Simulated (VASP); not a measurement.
# B (Pnnm) in VASP: single point with PBE

Aim: the single point of B with PBE.

All numbers are computed with VASP 6.6.1; they aren't measurements. Logs are shortened: lines on timing, memory, paths and dates and some standing lists are left out, and cuts for length are marked.

## (1) The cell of the first run

Symmetry: Pnnm, No. 58, orthorhombic system. The conventional cell has a = 2.935 Å, b = 3.293 Å, c = 8.599 Å, α = 90.00°, β = 90.00°, γ = 90.00°. Within 2.3 Å of B (site symmetry 1) lie 7 B at 1.72 to 1.93 Å. B (site symmetry m) has 4 B at 1.72 to 2.09 Å within 2.3 Å.

## (2) Single point, PBE

File INCAR:

```
SYSTEM = B
ALGO = Normal
EDIFF = 1E-6
ENCUT = 500
GGA = PE
GGA_COMPAT = .FALSE.
ISIF = 2
ISMEAR = 0
LASPH = .TRUE.
LCHARG = .FALSE.
LREAL = .FALSE.
LWAVE = .FALSE.
NBANDS = 30
NELM = 120
PREC = Accurate
SIGMA = 0.1
```

File KPOINTS:

```
k-points
0
G
  12 12 6
  0 0 0
```

File POSCAR:

```
B
1.0
    2.9349589538      0.0000000000      0.0000000000
    0.0000000000      3.2932571344      0.0000000000
    0.0000000000      0.0000000000      8.5994406960
B
12
Direct
    0.7489503482      0.6478222123      0.6918182217
    0.7510496518      0.1478222123      0.8081817783
    0.2489503482      0.8521777877      0.8081817783
    0.2510496518      0.3521777877      0.6918182217
    0.2510496518      0.3521777877      0.3081817783
    0.2489503482      0.8521777877      0.1918182217
    0.7510496518      0.1478222123      0.1918182217
    0.7489503482      0.6478222123      0.3081817783
    0.3266178920      0.7223132247      0.0000000000
    0.1733821080      0.2223132247      0.5000000000
    0.8266178920      0.7776867753      0.5000000000
    0.6733821080      0.2776867753      0.0000000000
```

Potentials or basis: VASP PAW PBE potentials, release 64 (B).

On the command line:

```sh
cat potpaw_PBE.64/B/POTCAR > POTCAR
mpirun -np 1 vasp_std > vasp.out
```

OUTCAR:

```text
SYSTEM = B
   EDIFF = 1E-6
   ENCUT = 500
   GGA = PE
   ISIF = 2
   ISMEAR = 0
   LASPH = .TRUE.
   LREAL = .FALSE.
   NELM = 120
   PREC = Accurate

 ion  position               nearest neighbor table
   1  0.749  0.648  0.692-  11 1.72   4 1.76   4 1.77   3 1.90   3 1.90   2 1.93   2 1.93
   2  0.751  0.148  0.808-  12 1.72   3 1.76   3 1.77   4 1.90   4 1.90   1 1.93   1 1.93
   3  0.249  0.852  0.808-   9 1.72   2 1.76   2 1.77   1 1.90   1 1.90   4 1.93   4 1.93
   4  0.251  0.352  0.692-  10 1.72   1 1.76   1 1.77   2 1.90   2 1.90   3 1.93   3 1.93
   5  0.251  0.352  0.308-  10 1.72   8 1.76   8 1.77   7 1.90   7 1.90   6 1.93   6 1.93
   6  0.249  0.852  0.192-   9 1.72   7 1.76   7 1.77   8 1.90   8 1.90   5 1.93   5 1.93
   7  0.751  0.148  0.192-  12 1.72   6 1.76   6 1.77   5 1.90   5 1.90   8 1.93   8 1.93
   8  0.749  0.648  0.308-  11 1.72   5 1.76   5 1.77   6 1.90   6 1.90   7 1.93   7 1.93
   9  0.327  0.722  0.000-   3 1.72   6 1.72  12 1.78  12 2.09
  10  0.173  0.222  0.500-   4 1.72   5 1.72  11 1.78  11 2.09
  11  0.827  0.778  0.500-   1 1.72   8 1.72  10 1.78  10 2.09
  12  0.673  0.278  0.000-   2 1.72   7 1.72   9 1.78   9 2.09

  LATTYP: Found a simple orthorhombic cell.
 ALAT       =     2.9349589538
 B/A-ratio  =     1.1220794520
 C/A-ratio  =     2.9300037348

  Lattice vectors:

 A1 = (   2.9349589538,   0.0000000000,   0.0000000000)
 A2 = (   0.0000000000,   3.2932571344,   0.0000000000)
 A3 = (   0.0000000000,   0.0000000000,   8.5994406960)

Analysis of symmetry for initial positions (statically):
=====================================================================
 Subroutine PRICEL returns:
 Original cell was already a primitive cell.

 Routine SETGRP: Setting up the symmetry group for a
 simple orthorhombic supercell.

 Subroutine GETGRP returns: Found  8 space group operations
 (whereof  4 operations were pure point group operations)
 out of a pool of  8 trial point group operations.

The static configuration has the point symmetry C_2h.
 The point group associated with its full space group is D_2h.

Analysis of symmetry for dynamics (positions and initial velocities):
=====================================================================
 Subroutine PRICEL returns:
 Original cell was already a primitive cell.

 Routine SETGRP: Setting up the symmetry group for a
 simple orthorhombic supercell.

 Subroutine GETGRP returns: Found  8 space group operations
 (whereof  4 operations were pure point group operations)
 out of a pool of  8 trial point group operations.
[... 129 lines left out ...]
   ISYM   =      2    0-nonsym 1-usesym 2-fastsym
   POTIM  = 0.5000    time-step for ionic-motion
   TEBEG  =    0.0;   TEEND  =   0.0 temperature during run
   PSTRESS=    0.0 pullay stress
   NELECT =      36.0000    total number of electrons
   NUPDOWN=      -1.0000    fix difference up-down
   EMIN   =  10.00;   EMAX   =-10.00  energy-range for DOS
   EFERMI =   0.00;   METHOD = LEGACY
   ISMEAR =     0;   SIGMA  =   0.10  broadening in eV -4-tet -1-fermi 0-gaus
   EFERMI_NEDOS =   21; number of points for ismear=-14 and -15
   IALGO  =     38    algorithm
   IMIX   =      4    mixing-type and parameters
     AMIX     =   0.40;   BMIX     =  1.00
     AMIX_MAG =   1.60;   BMIX_MAG =  1.00
  volume/ion in A,a.u.               =       6.93        46.74
  Fermi-wavevector in a.u.,A,eV,Ry     =   1.238634  2.340679 20.874255  1.534214
  Thomas-Fermi vector in A             =   2.373151
   LORBIT       =      0    0 simple, 1 ext, 2 COOP (PROOUT), +10 PAW based schemes
   GGA     = PE    functional components
   LHFCALC =     F    Hartree Fock is set to
   AEXX    =    0.0000 exact exchange contribution
   IVDW    =     0    specifies the selected vdW correction
   LEPSILON=     F    determine dielectric tensor
   LRPA    =     F    only Hartree local field effects (RPA)
 non-spin polarized calculation
 Gauss-broadening in eV      SIGMA  =   0.10
  energy-cutoff  :      500.00
  volume of cell :       83.12
 maximum number of plane-waves:      2148
 NGX is ok and might be reduce to    24

 number of electron      36.0000000 magnetization

 Free energy of the ion-electron system (eV)
  ---------------------------------------------------
  ext. energy  EPLUGINS =         0.00000000
  ---------------------------------------------------
  free energy    TOTEN  =       -74.28392190 eV

  energy without entropy =      -74.27558324  energy(sigma->0) =      -74.27975257

 E-fermi :   6.7867     XC(G=0): -12.0293

 val. band max:        6.7864866818   @ k =   0.0000   0.0833   0.1667
 cond. band min:       6.7897024727   @ k =   0.1667   0.3333   0.3333
 fundamental gap:      0.0032157909
 Fermi energy:         6.7866659499

 k-point     1 :       0.0000    0.0000    0.0000
  band No.  band energies     occupation
      1      -9.4088      2.00000
      2      -8.7329      2.00000
      3      -6.1758      2.00000
      4      -2.5993      2.00000
      5      -2.4959      2.00000
      6       0.4516      2.00000
[... 781 lines left out ...]
     29      14.2856      0.00000
     30      14.8008      0.00000

 [... further k-points ...]
[... 5 lines left out ...]
  --------------------------------------------------------------------------------------
  -------------------------------------------------------------------------------------
  Total        0.0056486      0.0133029      0.0269543      0.0000000      0.0000000      0.0000000
  in kB        0.1088808      0.2564244      0.5195657      0.0000000      0.0000000      0.0000000
  external PRESSURE =       0.2949570 kB  Pullay stress =       0.0000000 kB

 VOLUME and BASIS-vectors are now :
 -----------------------------------------------------------------------------
  energy-cutoff  :      500.00
  volume of cell :       83.12
      direct lattice vectors                 reciprocal lattice vectors
     2.934958954  0.000000000  0.000000000     0.340720268  0.000000000  0.000000000
     0.000000000  3.293257134  0.000000000     0.000000000  0.303650750  0.000000000
     0.000000000  0.000000000  8.599440696     0.000000000  0.000000000  0.116286633

 POSITION                                       TOTAL-FORCE (eV/Angst)
 -----------------------------------------------------------------------------------
      2.19814      2.13345      5.94925        -0.000642      0.001227      0.002659
      2.20430      0.48682      6.94991         0.000642      0.001227     -0.002659
      0.73066      2.80644      6.94991        -0.000642     -0.001227     -0.002659
      0.73682      1.15981      5.94925         0.000642     -0.001227      0.002659
      0.73682      1.15981      2.65019         0.000642     -0.001227     -0.002659
      0.73066      2.80644      1.64953        -0.000642     -0.001227      0.002659
      2.20430      0.48682      1.64953         0.000642      0.001227      0.002659
      2.19814      2.13345      2.65019        -0.000642      0.001227     -0.002659
      0.95861      2.37876      0.00000        -0.001691      0.000156      0.000000
      0.50887      0.73213      4.29972         0.001691      0.000156      0.000000
      2.42609      2.56112      4.29972        -0.001691     -0.000156     -0.000000
      1.97635      0.91449      0.00000         0.001691     -0.000156      0.000000
 -----------------------------------------------------------------------------------
    total drift:                               -0.000000      0.000000      0.000000

  FREE ENERGIE OF THE ION-ELECTRON SYSTEM (eV)
  ---------------------------------------------------
  free  energy   TOTEN  =       -74.2839218976 eV

  energy  without entropy=      -74.2755832422  energy(sigma->0) =      -74.27975257
```

Run time: 8.2 min. Hardware: 1 thread of Oxide Virtual Turin-like, shared host; peak memory 0.36 GiB.

Results:

```
Free energy            : -74.2839 eV
Pressure               : 0.0 GPa
Band gap on the k mesh : zero (bands 18 and 19 overlap by 4.08 eV)
```

Forces in eV/Å, atoms in the order of the input:
```
B   -0.001  0.001  0.003
B    0.001  0.001 -0.003
B   -0.001 -0.001 -0.003
B    0.001 -0.001  0.003
B    0.001 -0.001 -0.003
B   -0.001 -0.001  0.003
B    0.001  0.001  0.003
B   -0.001  0.001 -0.003
B   -0.002  0.000  0.000
B    0.002  0.000  0.000
B   -0.002  0.000  0.000
B    0.002  0.000  0.000
```
